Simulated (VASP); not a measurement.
The system is ZnS.

```xyz
28
Lattice="3.8087 0.0000 0.0000 -1.9043 3.2984 0.0000 0.0000 0.0000 43.5887" Properties=species:S:1:pos:R:3 pbc="T T T"
Zn    0.0000    0.0000    6.2275
Zn    0.0000    2.1989    9.3384
Zn    1.9043    1.0995    3.1153
Zn    0.0000    0.0000   34.2479
Zn    0.0000    2.1989   31.1336
Zn    0.0000    0.0000   28.0189
Zn    0.0000    2.1989   15.5700
Zn    0.0000    2.1989    0.0027
Zn    0.0000    0.0000   18.6795
Zn    0.0000    0.0000   40.4766
Zn    1.9043    1.0995   12.4537
Zn    1.9043    1.0995   21.7929
Zn    0.0000    2.1989   24.9049
Zn    0.0000    2.1989   37.3626
S     0.0000    2.1989   33.4686
S     0.0000    0.0000   42.8138
S     0.0000    0.0000    8.5626
S     1.9043    1.0995   14.7924
S     0.0000    0.0000   30.3555
S     0.0000    2.1989   17.9035
S     0.0000    2.1989   39.6975
S     0.0000    2.1989   11.6725
S     1.9043    1.0995   24.1282
S     0.0000    0.0000   36.5837
S     0.0000    2.1989    2.3370
S     0.0000    0.0000   21.0150
S     0.0000    2.1989   27.2388
S     1.9043    1.0995    5.4503
```

Base run:

| Quantity | Value |
| --- | --- |
| Program | VASP 6.6.1 |
| Functional | PBE |
| Potentials or basis | VASP PAW PBE potentials, release 64 (Zn, S) |
| Cutoff | 520 eV |
| k mesh | 8 × 8 × 1 |
| Occupations | fermi-dirac, width 0.02 eV |
| Spin | no spin polarisation |

Its results: band gap on the k mesh 2.18 eV; pressure 2.5 GPa; largest force 0.021 eV/Å.

Q: The run is repeated on the same cell with these changes: functional from PBE to r2SCAN. What comes out?

A: Band gap on the k mesh 2.75 eV; pressure 0.1 GPa; largest force 0.035 eV/Å.

Caveats: the PAW data sets were made with another functional, which shifts forces and pressure a little (at least some runs).

Of two timed runs behind this (inputs of 28 atoms), the shorter needed 6.7 min of wall time and the longer 8.4 min, on one NVIDIA H100 GPU, with one MPI rank of AMD EPYC 7R13 (Zen 3). Launch command: `mpirun -np 1 vasp_std > vasp.out`. The hosts and some GPUs were shared with other jobs.
